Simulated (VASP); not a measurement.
**Hf8O15 (a cell with a defect): single point with PBE**

Hf8O15 (a cell with a defect):

```xyz
23
Lattice="-0.8929 5.2125 5.2776 4.2687 0.0000 5.2726 5.1616 5.2125 -0.0050" Properties=species:S:1:pos:R:3 pbc="T T T"
Hf    0.7973    2.3755    3.7420
Hf    5.0467    7.5989    9.0288
Hf    8.2072    4.9956    4.1298
Hf    3.0357    4.9739    4.2036
Hf    3.4747    2.8608    1.5121
Hf    7.7088    8.0431    6.8328
Hf    5.5250    5.4556    6.3730
Hf    0.3421    5.4662    6.3922
O     6.6388    3.8857    5.1148
O     1.5160    3.8626    5.1793
O     2.3433    1.2721    2.7764
O     6.6451    6.4659    8.0420
O     7.0924    6.5554    5.3845
O     1.9114    6.5703    5.4151
O     1.8480    3.9531    2.4824
O     6.1751    9.1824    7.7712
O     0.0972    1.8581    1.7244
O     4.3537    7.0050    6.9818
O     4.6131    4.4492    0.9118
O     4.1418    3.3685    3.5326
O     8.4164    8.5688    8.8206
O     4.8077    5.9714    4.3909
O     3.9578    5.9624    9.6209
```

```
Program             : VASP 6.6.1
Task                : single point
Functional          : PBE
Potentials or basis : VASP PAW PBE potentials, release 64 (Hf_pv, O)
Cutoff              : 520 eV
k mesh              : 1 × 1 × 1
Occupations         : fermi-dirac, width 0.01 eV
Spin                : no spin polarisation
```

```yaml
Pressure: -4.6 GPa
Largest_force: 0.149 eV/Å
```

Forces on the atoms (eV/Å):
```
Hf  -0.026 -0.045 -0.053
Hf  -0.031 -0.037 -0.027
Hf   0.019 -0.029  0.041
Hf  -0.008 -0.001 -0.051
Hf   0.038  0.031  0.034
Hf  -0.069 -0.075  0.089
Hf   0.097  0.112 -0.019
Hf  -0.037  0.032 -0.033
O    0.056 -0.013 -0.022
O    0.079  0.002 -0.013
O   -0.064 -0.016  0.028
O   -0.050  0.000  0.015
O   -0.059  0.007  0.009
O   -0.058  0.006  0.027
O    0.045  0.001 -0.033
O    0.071  0.011 -0.028
O   -0.008 -0.022  0.039
O   -0.009 -0.024  0.022
O    0.014 -0.026 -0.029
O    0.018  0.019 -0.034
O    0.014  0.027 -0.050
O   -0.014  0.010  0.048
O   -0.020  0.029  0.038
```

Stress tensor (GPa, compression positive):
```
-5.32  0.69  1.04
 0.69 -2.13  0.00
 1.04  0.00 -6.46
```

Levels at points of the mesh, in eV from the Fermi level:
```tsv
k point	band 81	band 82	band 83	band 84	band 85	band 86	band 87	band 88	band 89	band 90
(0.00, 0.00, 0.00)	-3.48	-3.29	-3.12	-2.99	-0.26	1.62	1.76	1.83	2.20	2.35
```

Run time: 40 s on 1 thread of Intel(R) Xeon(R) 6975P-C (Granite Rapids) (shared host), peak memory 0.37 GiB.

Caveat: the k points lie up to 1.11 Å⁻¹ apart; spin-orbit coupling is left out, which moves the levels of the heavy elements.
